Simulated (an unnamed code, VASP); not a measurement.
Sr in VASP and in the unnamed code

File INCAR:

```
SYSTEM = Sr
  ALGO = Fast
  EDIFF = 1E-7
  ENCUT = 520
  GGA = PE
  ISIF = 2
  ISMEAR = 0
  LASPH = .TRUE.
  LCHARG = .FALSE.
  LREAL = .FALSE.
  LWAVE = .FALSE.
  NBANDS = 17
  NELM = 60
  PREC = Accurate
  SIGMA = 0.15
```

Contents of KPOINTS:

```
k-points
0
G
  15 15 8
  0 0 0
```

POSCAR

```
Sr
1.0
    4.5685446425      0.0000000000      0.0000000000
   -2.2842723212      3.9564757187      0.0000000000
    0.0000000000      0.0000000000      6.8546443816
Sr
2
Direct
    0.3333333333      0.6666666667      0.2500000000
    0.6666666667      0.3333333333      0.7500000000
```

Input for the unnamed code:

```yaml
crystal:
  lattice:
    - [4.5685446425, 0.0, 0.0]
    - [-2.2842723212, 3.9564757187, 0.0]
    - [0.0, 0.0, 6.8546443816]
  atoms:
    - { symbol: Sr, position: [0.3333333333, 0.6666666667, 0.25] }
    - { symbol: Sr, position: [0.6666666667, 0.3333333333, 0.75] }
basis:
  ecutwfc: 420
kpoints:
  mp_grid: { grid: [15, 15, 8] }
hamiltonian:
  xc: pbe
scf:
  occupations: { method: gaussian, width: 0.15 }
output:
  forces: true
  stress: true
  eigenvalues: true
```

Alike in both runs: task single point; functional PBE; k mesh 15 × 15 × 8; occupations gaussian, width 0.15 eV; no spin polarisation.

|  | VASP | unnamed code |
| --- | --- | --- |
| version | VASP 6.6.1 | unnamed code |
| potentials or method | VASP PAW PBE potentials, release 64 (Sr_sv) | scalar-relativistic, plane waves, PAW |
| plane-wave cutoff (eV) | 520 | 420 |
| valence electrons in the cell | 20 | 20 |

VASP gave:

| Item | Value |
| --- | --- |
| gap on the k mesh at the Fermi level (eV) | none |
| pressure (GPa) | -1.0 |
| traceless stress, the component that is largest in VASP (GPa) | 0.87 |

Task: What did the unnamed code give for the same quantities?

Result: gap on the k mesh at the Fermi level (eV): none; pressure (GPa): -1.0; traceless stress, the component that is largest in VASP (GPa): 0.86.

A gap of «none» marks a metal or a gap that the smearing closes. With one functional, cell and mesh, what is left measures potentials, basis and numerics.

Time and hardware:

|  | VASP | unnamed code |
| --- | --- | --- |
| wall time | not given | 16 s |
| run on | 1 core | 1 thread |
| processor | AMD EPYC 9R45 (Zen 5) | Arm Neoverse V1 |
| launch command | `mpirun -np 1 vasp_std > vasp.out` | `dft run input.yaml --threads 1 --pin off --max-ram 2048MiB --backend cpu --events-out ev --progress --plain --runs-dir out` |

Each time is that of a single run on a host shared with other jobs, which can slow it. A run may also have computed things that aren't shown. The unnamed code was a development build. These times show the scale of the cost.
